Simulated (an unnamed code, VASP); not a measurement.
**EuS: VASP beside the unnamed code**

```
Eu S
1.0
     0.00000    2.96271    2.96271
     2.96271    0.00000    2.96271
     2.96271    2.96271    0.00000
Eu S
1 1
Direct
  0.00000 0.00000 0.00000
  0.50000 0.50000 0.50000
```

Change from the starting cell: volume scaled by 1.04.

Alike in both runs: task single point; functional PBE; k mesh 10 × 10 × 10; occupations fermi-dirac, width 0.08 eV; collinear spin.

|  | VASP | unnamed code |
| --- | --- | --- |
| version | VASP 6.6.1 | unnamed code |
| potentials or method | VASP PAW PBE potentials, release 64 (Eu, S), cutoff 600 eV | all-electron LAPW, scalar-relativistic |

VASP gave:

| Quantity | Value |
| --- | --- |
| pressure (GPa) | -2.1 |
| net moment per atom (μB) | 3.48 |
| size of the moment on the site where the two differ most (μB) | 6.57 |

Which values does the unnamed code return?

Pressure (GPa): -1.8; net moment per atom (μB): 3.48; size of the moment on the site where the two differ most (μB): 6.89.

Site moments also hang on the region over which each program counts them. The unnamed code ran all-electron here, and VASP with PAW potentials.

Spin-orbit coupling is off throughout.

Cost of the runs:

|  | VASP | unnamed code |
| --- | --- | --- |
| wall time | not given | 54 s |
| run on | 1 core | 1 thread |
| processor | Intel Xeon 6975P-C (Granite Rapids) | not recorded |
| launch command | `mpirun -np 1 vasp_std > vasp.out` | `dft run input.yaml --threads 1 --pin off --max-ram 3072MiB --backend cpu --events-out ev --progress --plain --runs-dir out` |

Each run was timed once on a host shared with other jobs, which can slow it. A time includes anything else that the run computed. The unnamed code was a development build. These times show the scale of the cost.
